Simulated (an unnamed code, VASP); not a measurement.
ScGa2AsP2 in VASP and in the unnamed code

Contents of INCAR:

```
  PREC = Accurate
  ENCUT = 600
  EDIFF = 1E-7
  ISMEAR = 0
  SIGMA = 0.1
  LREAL = False
  LASPH = True
  NELM = 100
  ALGO = Normal
  ISIF = 3
  LWAVE = False
  LCHARG = False
  GGA = PE
  IBRION = 2
  NSW = 90
  EDIFFG = -0.04
```

The input KPOINTS:

```
Automatic mesh
0
Gamma
  4 4 4
```

Contents of POSCAR:

```
ScGa2AsP2
1.0
    4.3453433400      0.0000000000      0.0000000000
    0.0000000000      4.3453433400      0.0000000000
    0.0000000000      0.0000000000      5.5780309400
Sc Ga P As
1 2 2 1
Direct
    0.0000000000      0.0000000000      0.5000000000
    0.0000000000      0.5000000000      0.0000000000
    0.5000000000      0.0000000000      0.0000000000
    0.5000000000      0.5000000000      0.2788000100
    0.5000000000      0.5000000000      0.7211999900
    0.0000000000      0.0000000000      0.0000000000
```

Input for the unnamed code:

```yaml
crystal:
  lattice:
    - [4.34534334, 0.0, 0.0]
    - [0.0, 4.34534334, 0.0]
    - [0.0, 0.0, 5.57803094]
  atoms:
    - { symbol: Sc, position: [0.0, 0.0, 0.5] }
    - { symbol: Ga, position: [0.0, 0.5, 0.0] }
    - { symbol: Ga, position: [0.5, 0.0, 0.0] }
    - { symbol: P, position: [0.5, 0.5, 0.27880001] }
    - { symbol: P, position: [0.5, 0.5, 0.72119999] }
    - { symbol: As, position: [0.0, 0.0, 0.0] }
basis:
  ecutwfc: 420
kpoints:
  mp_grid: { grid: [4, 4, 4] }
hamiltonian:
  xc: pbe
scf:
  occupations: { method: gaussian, width: 0.1 }
  lower_state_search: "off"
output:
  forces: true
  stress: true
  eigenvalues: true
relax:
  adjacent_minimum: "off"
  f_tol: 0.04
  max_steps: 70
  cell: { stress_tol: 0.4 }
```

Change from the starting cell: species swapped into the PrSi2Mo2C type (P4/mmm, No. 123).

Alike in both runs: task relaxation of cell and atoms; functional PBE; k mesh 4 × 4 × 4; occupations gaussian, width 0.1 eV; no spin polarisation.

|  | VASP | unnamed code |
| --- | --- | --- |
| version | VASP 6.6.1 | unnamed code |
| potentials or method | VASP PAW PBE potentials, release 64 (Sc_sv, Ga_d, P, As), cutoff 600 eV | scalar-relativistic, plane waves, PAW |
| valence electrons in the cell | 52 | 62 |

VASP gave:

```
gap on the k mesh at the Fermi level, each at its own relaxed structure (eV) : none
relaxed volume (Å³/atom)                                                     : 21.11
relaxed length of the cell vector where the two differ most in proportion (Å)              : 5.180
```

Task: Which values does the unnamed code return?

Result: gap on the k mesh at the Fermi level, each at its own relaxed structure (eV): none; relaxed volume (Å³/atom): 21.01; relaxed length of the cell vector where the two differ most in proportion (Å): 5.169.

A gap of «none» marks a metal or a gap that the smearing closes. VASP's potentials hold 52 valence electrons a cell and the unnamed code's 62, so a difference there can come from the potentials and not from the codes.

The k mesh is coarse, so the values compare programs but aren't converged. Noted on VASP's run: the volume moved by over 15 %.

Run times:

- unnamed code: 119 s of wall time on 1 thread of an Intel Xeon at 2.5 GHz (Skylake/Cascade Lake), started by `dft run input.yaml --threads 1 --pin off --max-ram 2560MiB --backend cpu --events-out ev --progress --plain --runs-dir out`.

Each run was timed once on a host shared with other jobs, which can slow it. The unnamed code's time covers its whole relaxation, of 9 steps. The unnamed code was a development build.
